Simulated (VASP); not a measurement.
# SiS2 (Ibam) in VASP: notebook, part 2 of 2

VASP 6.6.1. Earlier steps stand in the parts before.

### 3 Single point, PBE

The input, POSCAR:

```
SiS2
1.0
   -2.7820000000      4.7725000000      2.7760000000
    2.7820000000     -4.7725000000      2.7760000000
    2.7820000000      4.7725000000     -2.7760000000
S Si
4 2
Direct
    0.3818000000      0.7088000000      0.0906000000
    0.6182000000      0.2912000000      0.9094000000
    0.8818000000      0.7912000000      0.6730000000
    0.1182000000      0.2088000000      0.3270000000
    0.2500000000      0.2500000000      0.0000000000
    0.7500000000      0.7500000000      0.0000000000
```

The input, INCAR.step1:

```
SYSTEM = SiS2
ALGO = Normal ; EDIFF = 1E-6
EFERMI = MIDGAP ; ENCUT = 520
GGA = PE ; GGA_COMPAT = .FALSE.
ISMEAR = 0 ; KPAR = 8
LASPH = .TRUE. ; LCHARG = .TRUE.
LREAL = .FALSE. ; LWAVE = .FALSE.
NBANDS = 40 ; NELM = 120
PREC = Accurate ; SIGMA = 0.03
```

The input, KPOINTS.step1:

```
k-points
0
Gamma
  6 6 6
```

The input, INCAR.step2:

```
SYSTEM = SiS2
ALGO = Normal ; EDIFF = 1E-6
EFERMI = MIDGAP ; EMAX = 11.5819
EMIN = -13.4181 ; ENCUT = 520
GGA = PE ; GGA_COMPAT = .FALSE.
ICHARG = 11 ; ISMEAR = -5
KPAR = 8 ; LASPH = .TRUE.
LCHARG = .FALSE. ; LORBIT = 11
LREAL = .FALSE. ; LWAVE = .FALSE.
NBANDS = 40 ; NEDOS = 4001
NELM = 120 ; PREC = Accurate
```

The input, KPOINTS.step2:

```
Automatic mesh
0
Gamma
  16 16 16
  0 0 0
```

Potentials or basis: VASP PAW PBE potentials, release 64 (S, Si).

On the command line:

```console
$ cat potpaw_PBE.64/S/POTCAR potpaw_PBE.64/Si/POTCAR > POTCAR
$ cp INCAR.step1 INCAR
$ cp KPOINTS.step1 KPOINTS
$ mpirun -np 8 vasp_std > vasp.out
$ cp INCAR.step2 INCAR
$ cp KPOINTS.step2 KPOINTS
$ mpirun -np 8 vasp_std > vasp.out
```

OUTCAR:

```text
SYSTEM = SiS2
   EDIFF = 1E-6
   EFERMI = MIDGAP
   EMIN = -13.4181
   ENCUT = 520
   GGA = PE
   ICHARG = 11
   ISMEAR = -5
   LASPH = .TRUE.
   LORBIT = 11
   LREAL = .FALSE.
   NELM = 120
   PREC = Accurate

 ion  position               nearest neighbor table
   1  0.382  0.709  0.091-   5 2.13   6 2.13
   2  0.618  0.291  0.909-   6 2.13   5 2.13
   3  0.882  0.791  0.673-   5 2.13   6 2.13
   4  0.118  0.209  0.327-   5 2.13   6 2.13
   5  0.250  0.250  0.000-   1 2.13   3 2.13   4 2.13   2 2.13   6 2.78   6 2.78
   6  0.750  0.750  0.000-   2 2.13   3 2.13   4 2.13   1 2.13   5 2.78   5 2.78

  LATTYP: Found a body centered orthorhombic cell.
 ALAT       =     5.5520000000
 B/A-ratio  =     1.0021613833
 C/A-ratio  =     1.7192002882

  Lattice vectors:

 A1 = (   2.7820000000,   4.7725000000,  -2.7760000000)
 A2 = (  -2.7820000000,   4.7725000000,   2.7760000000)
 A3 = (   2.7820000000,  -4.7725000000,   2.7760000000)

Analysis of symmetry for initial positions (statically):
=====================================================================
 Subroutine PRICEL returns:
 Original cell was already a primitive cell.

 Routine SETGRP: Setting up the symmetry group for a
 body centered orthorhombic supercell.

 Subroutine GETGRP returns: Found  8 space group operations
 (whereof  4 operations were pure point group operations)
 out of a pool of  8 trial point group operations.

The static configuration has the point symmetry C_2h.
 The point group associated with its full space group is D_2h.

Analysis of symmetry for dynamics (positions and initial velocities):
=====================================================================
 Subroutine PRICEL returns:
 Original cell was already a primitive cell.

 Routine SETGRP: Setting up the symmetry group for a
 body centered orthorhombic supercell.

 Subroutine GETGRP returns: Found  8 space group operations
 (whereof  4 operations were pure point group operations)
 out of a pool of  8 trial point group operations.

The dynamic configuration has the point symmetry C_2h.
 The point group associated with its full space group is D_2h.

 Subroutine INISYM returns: Found  8 space group operations
 (whereof  4 operations are pure point group operations),
 and found     1 'primitive' translations

----------------------------------------------------------------------------------------

                                     Primitive cell

  volume of cell :     147.4289

  direct lattice vectors                    reciprocal lattice vectors
    -2.782000000  4.772500000  2.776000000     0.000000000  0.104766894  0.180115274
     2.782000000 -4.772500000  2.776000000     0.179726815  0.000000000  0.180115274
     2.782000000  4.772500000 -2.776000000     0.179726815  0.104766894  0.000000000

  length of vectors
     6.182431257  6.182431257  6.182431257     0.208368937  0.254446930  0.208033243

  position of ions in fractional coordinates (direct lattice)
     0.381800000  0.708800000  0.090600000
     0.618200000  0.291200000  0.909400000
     0.881800000  0.791200000  0.673000000
     0.118200000  0.208800000  0.327000000
     0.250000000  0.250000000  0.000000000
     0.750000000  0.750000000  0.000000000

  ion indices of the primitive-cell ions
   primitive index   ion index
[... 69 lines left out ...]
   NGXF,Y,Z  is equivalent  to a cutoff of  25.81, 25.81, 25.81 a.u.
 SYSTEM =  SiS2
   PREC   = accura    normal or accurate (medium, high low for compatibility)
   ISTART =      0    job   : 0-new  1-cont  2-samecut
   ICHARG =     11    charge: 1-file 2-atom 10-const
   ISPIN  =      1    spin polarized calculation?
   LNONCOLLINEAR =      F non collinear calculations
   LSORBIT =      F    spin-orbit coupling
   LASPH  =      T    aspherical Exc in radial PAW
   ENCUT  =  520.0 eV  38.22 Ry    6.18 a.u.  11.50 11.50 11.50*2*pi/ulx,y,z
   NELM   =    120;   NELMIN=  2; NELMDL=  0     # of ELM steps
   EDIFF  = 0.1E-05   stopping-criterion for ELM
   LREAL  =      F    real-space projection
   EDIFFG = 0.1E-04   stopping-criterion for IOM
   NSW    =      0    number of steps for IOM
   IBRION =     -1    ionic relax: 0-MD 1-quasi-New 2-CG
   NFREE  =      0    steps in history (QN), initial steepest desc. (CG)
   ISIF   =      2    stress and relaxation
   ISYM   =      2    0-nonsym 1-usesym 2-fastsym
   POTIM  = 0.5000    time-step for ionic-motion
   TEBEG  =    0.0;   TEEND  =   0.0 temperature during run

   SCALEE = 1.0000    scale energy and forces
   PSTRESS=    0.0 pullay stress
   NELECT =      32.0000    total number of electrons
   NUPDOWN=      -1.0000    fix difference up-down
   EMIN   = -13.42;   EMAX   = 11.58  energy-range for DOS
   EFERMI =   0.00;   METHOD = MIDGAP
   ISMEAR =    -5;   SIGMA  =   0.20  broadening in eV -4-tet -1-fermi 0-gaus
   EFERMI_NEDOS =   21; number of points for ismear=-14 and -15
   IALGO  =     38    algorithm
   IMIX   =      4    mixing-type and parameters
     AMIX     =   0.40;   BMIX     =  1.00
     AMIX_MAG =   1.60;   BMIX_MAG =  1.00
  volume/ion in A,a.u.               =      24.57       165.82
  Fermi-wavevector in a.u.,A,eV,Ry     =   0.983854  1.859214 13.170013  0.967969
  Thomas-Fermi vector in A             =   2.115043
   LORBIT       =     11    0 simple, 1 ext, 2 COOP (PROOUT), +10 PAW based schemes
   GGA     = PE    functional components
   LHFCALC =     F    Hartree Fock is set to
   AEXX    =    0.0000 exact exchange contribution
   IVDW    =     0    specifies the selected vdW correction
   LEPSILON=     F    determine dielectric tensor
   LRPA    =     F    only Hartree local field effects (RPA)

   CSHIFT  =0.1000    complex shift for real part using Kramers Kronig

   OMEGAMAX=  -1.0    maximum frequency
 non-spin polarized calculation
 Fermi weights with tetrahedron method with Bloechl corrections
  energy-cutoff  :      520.00
  volume of cell :      147.43
 maximum number of plane-waves:      4033
 NGX is ok and might be reduce to    48

 number of electron      32.0000002 magnetization

 Free energy of the ion-electron system (eV)
  ---------------------------------------------------
  ext. energy  EPLUGINS =         0.00000000
  ---------------------------------------------------
  free energy    TOTEN  =       -31.30409376 eV

  energy without entropy =      -31.30409376  energy(sigma->0) =      -31.30409376

 E-fermi :   3.5759     XC(G=0):  -8.2611

 val. band max:        2.1780198206   @ k =  -0.3125   0.3125   0.2500
 cond. band min:       4.9736940625   @ k =  -0.4375  -0.4375   0.4375
 fundamental gap:      2.7956742419
 Fermi energy:         3.5758569416

 k-point     1 :       0.0000    0.0000    0.0000
  band No.  band energies     occupation
      1     -12.4624      2.00000
      2     -10.3512      2.00000
      3      -9.7827      2.00000
      4      -9.6331      2.00000
      5      -5.4121      2.00000
      6      -3.7928      2.00000
[... 733 lines left out ...]
     27       9.9369      0.00000
     28      10.6462      0.00000

 [... further k-points ...]

 [bands above 28 left out]

------------------------ aborting loop because EDIFF is reached ----------------------------------------

  FORCE on cell =-STRESS in cart. coord.  units (eV):
  Direction    XX          YY          ZZ          XY          YZ          ZX
  --------------------------------------------------------------------------------------
  -------------------------------------------------------------------------------------
  Total        2.1021083      2.1006691      1.6666309      0.0000000      0.0000000      0.0000000
  in kB       22.8445790     22.8289383     18.1120458      0.0000000      0.0000000      0.0000000
  external PRESSURE =      21.2618544 kB  Pullay stress =       0.0000000 kB

 VOLUME and BASIS-vectors are now :
 -----------------------------------------------------------------------------
  energy-cutoff  :      520.00
  volume of cell :      147.43
      direct lattice vectors                 reciprocal lattice vectors
    -2.782000000  4.772500000  2.776000000     0.000000000  0.104766894  0.180115274
     2.782000000 -4.772500000  2.776000000     0.179726815  0.000000000  0.180115274
     2.782000000  4.772500000 -2.776000000     0.179726815  0.104766894  0.000000000

 POSITION                                       TOTAL-FORCE (eV/Angst)
 -----------------------------------------------------------------------------------
      1.16176     -1.12822      2.77600         0.175136     -0.156913      0.000000
      1.62024      5.90072      0.00000        -0.175136      0.156913      0.000000
      1.62024      3.64428      2.77600        -0.175136     -0.156913     -0.000000
      1.16176      1.12822      0.00000         0.175136      0.156913      0.000000
      0.00000      0.00000      1.38800         0.000000      0.000000     -0.000000
      0.00000      0.00000      4.16400         0.000000      0.000000     -0.000000
 -----------------------------------------------------------------------------------
    total drift:                               -0.000000     -0.000000      0.000000

  FREE ENERGIE OF THE ION-ELECTRON SYSTEM (eV)
  ---------------------------------------------------
  free  energy   TOTEN  =       -31.3040937642 eV

  energy  without entropy=      -31.3040937642  energy(sigma->0) =      -31.30409376

 total charge

# of ion       s       p       d       tot
------------------------------------------
    1        1.352   2.417   0.000   3.769
    2        1.352   2.417   0.000   3.769
    3        1.352   2.417   0.000   3.769
    4        1.352   2.417   0.000   3.769
    5        0.703   0.871   0.000   1.574
    6        0.703   0.871   0.000   1.574
--------------------------------------------------
tot          6.814  11.410   0.000  18.224
```

Wall time 8.5 min (8 MPI ranks of Intel Xeon Platinum 8259CL at 2.50GHz (Skylake/Cascade Lake), shared host); peak memory 2.2 GiB.

Results:

```
Band gap on the k mesh                                : 2.80 eV (least direct gap 3.09 eV)
Valence electrons inside the program's atomic spheres : S 3.77; Si 1.57
```

A k mesh can miss the band edges. Expect the measured gap to be larger: semilocal functionals such as PBE lack the derivative discontinuity.
